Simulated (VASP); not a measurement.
A run of VASP 6.6.1:

The input INCAR:

```
SYSTEM = CmAs
ALGO = Normal ; EDIFF = 1E-8
ENCUT = 400 ; GGA = PE
GGA_COMPAT = .False. ; ISIF = 2
ISMEAR = -1 ; ISPIN = 2
LASPH = .True. ; LCHARG = .False.
LEFG = .True. ; LMAXMIX = 6
LORBIT = 11 ; LREAL = .False.
LWAVE = .False. ; MAGMOM = 7 0
NBANDS = 22 ; NELM = 200
PREC = Accurate ; SIGMA = 0.05
```

Contents of KPOINTS:

```
k-points
0
Gamma
  11 11 11
  0 0 0
```

File POSCAR:

```
CmAs
1.0
    0.0000000000      2.9957788601      2.8619850000
    2.9957788601      0.0000000000      2.8619850000
    2.9957788601      2.9957788601      0.0000000000
Cm As
1 1
Direct
    0.5000000000      0.5000000000      0.5000000000
    0.0000000000      0.0000000000      0.0000000000
```

Potentials or basis: VASP PAW PBE potentials, release 64 (Cm, As).

Run with:

```sh
$ cat potpaw_PBE.64/Cm/POTCAR potpaw_PBE.64/As/POTCAR > POTCAR
$ mpirun -np 1 vasp_std > vasp.out
```

Hardware: 1 thread of Intel Xeon 8259CL, on a shared host.

Question: How long does it take, and how much memory?

Answer: It took 11 min on 1 thread of Intel Xeon 8259CL, on a shared host, peak memory 0.31 GiB. Counts: scf iterations 27, k points 126.
